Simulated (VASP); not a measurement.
# Hg (P6_3/mmc) in VASP: a series of runs

The runs below take Hg through single point, with PBE.

Everything below comes from runs of VASP 6.6.1. Logs are shortened: lines on timing, memory, paths and dates and some standing lists are left out, and cuts for length are marked.

**1. The cell of the first run**

Symmetry: P6_3/mmc, No. 194, hexagonal system. The conventional cell has a = 2.890 Å, b = 2.890 Å, c = 4.824 Å, α = 90.00°, β = 90.00°, γ = 120.00°. Within 3.8 Å of Hg (site symmetry -6m2) lie 12 Hg at 2.89 to 2.93 Å.

**2. Single point, PBE**

The input, INCAR:

```
ALGO = Normal ; EDIFF = 1E-7
ENCUT = 520 ; GGA = PE
ISIF = 2 ; ISMEAR = -1
LASPH = True ; LCHARG = False
LREAL = False ; LWAVE = False
NBANDS = 19 ; NELM = 100
PREC = Accurate ; SIGMA = 0.05
```

The input, KPOINTS:

```
k-points
0
Gamma
  15 15 8
```

The input, POSCAR:

```
Hg
1.0
    2.8900136341      0.0000000000      0.0000000000
   -1.4450068171      2.5028252244      0.0000000000
    0.0000000000      0.0000000000      4.8244564815
Hg
2
Direct
    0.3333333333      0.6666666667      0.2500000000
    0.6666666667      0.3333333333      0.7500000000
```

Potentials or basis: VASP PAW PBE potentials, release 64 (Hg).

Started as:

```console
cat potpaw_PBE.64/Hg/POTCAR > POTCAR
mpirun -np 1 vasp_std > vasp.out
```

OUTCAR:

```text
EDIFF = 1E-7
   ENCUT = 520
   GGA = PE
   ISIF = 2
   ISMEAR = -1
   LASPH = True
   LREAL = False
   NELM = 100
   PREC = Accurate

 ion  position               nearest neighbor table
   1  0.333  0.667  0.250-   2 2.93   2 2.93   2 2.93   2 2.93   2 2.93   2 2.93
   2  0.667  0.333  0.750-   1 2.93   1 2.93   1 2.93   1 2.93   1 2.93   1 2.93

  LATTYP: Found a hexagonal cell.
 ALAT       =     2.8900136341
 C/A-ratio  =     1.6693542288

  Lattice vectors:

 A1 = (   2.8900136341,   0.0000000000,   0.0000000000)
 A2 = (  -1.4450068171,   2.5028252244,   0.0000000000)
 A3 = (   0.0000000000,   0.0000000000,   4.8244564815)

Analysis of symmetry for initial positions (statically):
=====================================================================
 Subroutine PRICEL returns:
 Original cell was already a primitive cell.

 Routine SETGRP: Setting up the symmetry group for a
 hexagonal supercell.

 Subroutine GETGRP returns: Found 24 space group operations
 (whereof 12 operations were pure point group operations)
 out of a pool of 24 trial point group operations.

The static configuration has the point symmetry D_3d.
 The point group associated with its full space group is D_6h.

Analysis of symmetry for dynamics (positions and initial velocities):
=====================================================================
 Subroutine PRICEL returns:
 Original cell was already a primitive cell.

 Routine SETGRP: Setting up the symmetry group for a
 hexagonal supercell.

 Subroutine GETGRP returns: Found 24 space group operations
 (whereof 12 operations were pure point group operations)
 out of a pool of 24 trial point group operations.

The dynamic configuration has the point symmetry D_3d.
 The point group associated with its full space group is D_6h.

 Subroutine INISYM returns: Found 24 space group operations
 (whereof 12 operations are pure point group operations),
 and found     1 'primitive' translations

----------------------------------------------------------------------------------------

                                     Primitive cell

  volume of cell :      34.8963

  direct lattice vectors                    reciprocal lattice vectors
[... 76 lines left out ...]
   NGXF,Y,Z  is equivalent  to a cutoff of  27.61, 27.61, 24.81 a.u.
 SYSTEM =  unknown system
   PREC   = accura    normal or accurate (medium, high low for compatibility)
   ISTART =      0    job   : 0-new  1-cont  2-samecut
   ICHARG =      2    charge: 1-file 2-atom 10-const
   ISPIN  =      1    spin polarized calculation?
   LNONCOLLINEAR =      F non collinear calculations
   LSORBIT =      F    spin-orbit coupling
   LASPH  =      T    aspherical Exc in radial PAW
   ENCUT  =  520.0 eV  38.22 Ry    6.18 a.u.   5.37  5.37  8.97*2*pi/ulx,y,z
   NELM   =    100;   NELMIN=  2; NELMDL= -5     # of ELM steps
   EDIFF  = 0.1E-06   stopping-criterion for ELM
   LREAL  =      F    real-space projection
   EDIFFG = 0.1E-05   stopping-criterion for IOM
   NSW    =      0    number of steps for IOM
   IBRION =     -1    ionic relax: 0-MD 1-quasi-New 2-CG
   NFREE  =      0    steps in history (QN), initial steepest desc. (CG)
   ISIF   =      2    stress and relaxation
   ISYM   =      2    0-nonsym 1-usesym 2-fastsym
   POTIM  = 0.5000    time-step for ionic-motion
   TEBEG  =    0.0;   TEEND  =   0.0 temperature during run
   PSTRESS=    0.0 pullay stress
   NELECT =      24.0000    total number of electrons
   NUPDOWN=      -1.0000    fix difference up-down
   EMIN   =  10.00;   EMAX   =-10.00  energy-range for DOS
   EFERMI =   0.00;   METHOD = LEGACY
   ISMEAR =    -1;   SIGMA  =   0.05  broadening in eV -4-tet -1-fermi 0-gaus
   EFERMI_NEDOS =   21; number of points for ismear=-14 and -15
   IALGO  =     38    algorithm
   IMIX   =      4    mixing-type and parameters
     AMIX     =   0.40;   BMIX     =  1.00
     AMIX_MAG =   1.60;   BMIX_MAG =  1.00
  volume/ion in A,a.u.               =      17.45       117.75
  Fermi-wavevector in a.u.,A,eV,Ry     =   1.445059  2.730766 28.411633  2.088196
  Thomas-Fermi vector in A             =   2.563284
   LORBIT       =      0    0 simple, 1 ext, 2 COOP (PROOUT), +10 PAW based schemes
   GGA     = PE    functional components
[... 5 lines left out ...]
 non-spin polarized calculation
  energy-cutoff  :      520.00
  volume of cell :       34.90
 maximum number of plane-waves:       966
 NGX is ok and might be reduce to    24

 number of electron      24.0000006 magnetization

 Free energy of the ion-electron system (eV)
  ---------------------------------------------------
  ext. energy  EPLUGINS =         0.00000000
  ---------------------------------------------------
  free energy    TOTEN  =         1.17908913 eV

  energy without entropy =        1.18505841  energy(sigma->0) =        1.18207377

 E-fermi :   6.2316     XC(G=0): -12.6073

 val. band max:        6.2099563905   @ k =   0.4667   0.0667   0.3750
 cond. band min:       6.2572043016   @ k =   0.2667   0.0000   0.0000
 fundamental gap:      0.0472479111
 Fermi energy:         6.2315709612

 k-point     1 :       0.0000    0.0000    0.0000
  band No.  band energies     occupation
      1      -6.2889      2.00000
      2      -4.5635      2.00000
      3      -2.7426      2.00000
      4      -2.5356      2.00000
      5      -2.5356      2.00000
      6      -2.2967      2.00000
[... 505 lines left out ...]
      6      -2.1942      2.00000
[... 11 lines left out ...]
     18      16.3969      0.00000
     19      17.4259      0.00000

 [... further k-points ...]

------------------------ aborting loop because EDIFF is reached ----------------------------------------

  FORCE on cell =-STRESS in cart. coord.  units (eV):
  Direction    XX          YY          ZZ          XY          YZ          ZX
  --------------------------------------------------------------------------------------
  -------------------------------------------------------------------------------------
  Total        9.0970000      9.0970000      9.0422622     -0.0000000      0.0000000      0.0000000
  in kB      417.6668122    417.6668122    415.1536607     -0.0000000      0.0000000      0.0000000
  external PRESSURE =     416.8290950 kB  Pullay stress =       0.0000000 kB

 VOLUME and BASIS-vectors are now :
 -----------------------------------------------------------------------------
  energy-cutoff  :      520.00
  volume of cell :       34.90
      direct lattice vectors                 reciprocal lattice vectors
     2.890013634  0.000000000  0.000000000     0.346019129  0.199774237  0.000000000
    -1.445006817  2.502825224  0.000000000     0.000000000  0.399548474  0.000000000
     0.000000000  0.000000000  4.824456482     0.000000000  0.000000000  0.207277235

 POSITION                                       TOTAL-FORCE (eV/Angst)
 -----------------------------------------------------------------------------------
     -0.00000      1.66855      1.20611        -0.000000      0.000000      0.000000
      1.44501      0.83428      3.61834         0.000000     -0.000000      0.000000
 -----------------------------------------------------------------------------------
    total drift:                                0.000000     -0.000000      0.000000

  FREE ENERGIE OF THE ION-ELECTRON SYSTEM (eV)
  ---------------------------------------------------
  free  energy   TOTEN  =         1.1790891346 eV

  energy  without entropy=        1.1850584132  energy(sigma->0) =        1.18207377
```

stdout:

```text
POSCAR found type information on POSCAR Hg
 POSCAR found :  1 types and       2 ions
 scaLAPACK will be used
 LDA part: xc-table for (Slater+PW92), standard interpolation
 POSCAR, INCAR and KPOINTS ok, starting setup
 FFT: planning ... GRIDC
 FFT: planning ... GRID_SOFT
 FFT: planning ... GRID
 WAVECAR not read
 entering main loop
```

Wall time 57 s (1 thread of Intel Xeon Platinum 8275CL at 3.00GHz (Skylake/Cascade Lake), shared host); peak memory 0.21 GiB.

Results:

* Free energy: 1.1791 eV
* Pressure: 41.7 GPa
* Band gap on the k mesh: zero (bands 12 and 13 overlap by 2.07 eV)

Caveat: the cell stands under pressure; spin-orbit coupling is left out, which moves the levels of the heavy elements.

**3. Single point, PBE**

The input, INCAR:

```
ALGO = Normal
EDIFF = 1E-7
ENCUT = 520
GGA = PE
ISIF = 2
ISMEAR = -1
LASPH = T
LCHARG = F
LREAL = F
LWAVE = F
NBANDS = 19
NELM = 100
PREC = Accurate
SIGMA = 0.05
```

KPOINTS is that of step 2.

The input, POSCAR:

```
Hg
1.0
    2.8898446159      0.0000000000      0.0000000000
   -1.4449223080      2.5026788503      0.0000000000
    0.0000000000      0.0000000000      4.8239325740
Hg
2
Direct
    0.3333333333      0.6666666667      0.2500000000
    0.6666666667      0.3333333333      0.7500000000
```

Potentials or basis: VASP PAW PBE potentials, release 64 (Hg).

Started as:

```console
cat potpaw_PBE.64/Hg/POTCAR > POTCAR
mpirun -np 1 vasp_std > vasp.out
```

It took 55 s on 1 thread of Intel Xeon Platinum 8275CL at 3.00GHz (Skylake/Cascade Lake), shared host; peak memory 0.21 GiB.

The run converged. Its results:

```
Free energy            : 1.1811 eV
Pressure               : 41.7 GPa
Band gap on the k mesh : zero (bands 12 and 13 overlap by 2.07 eV)
```

Stress tensor (GPa, compression positive):
```
41.82  0.00  0.00
 0.00 41.82  0.00
 0.00  0.00 41.57
```

Levels at points of the mesh, in eV from the Fermi level:
```csv
k point,band 8,band 9,band 10,band 11,band 12,band 13,band 14,band 15,band 16,band 17
"(0.00, 0.00, 0.00)",-8.01,-8.01,-6.90,-6.90,-3.83,-1.59,13.18,14.42,15.35,15.35
"(0.00, 0.00, 0.50)",-8.68,-7.28,-7.28,-7.28,-7.28,7.21,7.21,13.50,13.50,16.16
```

Caveat: the cell stands under pressure; spin-orbit coupling is left out, which moves the levels of the heavy elements.

The gap in the log of VASP goes by the Fermi energy; the results here count the filled bands.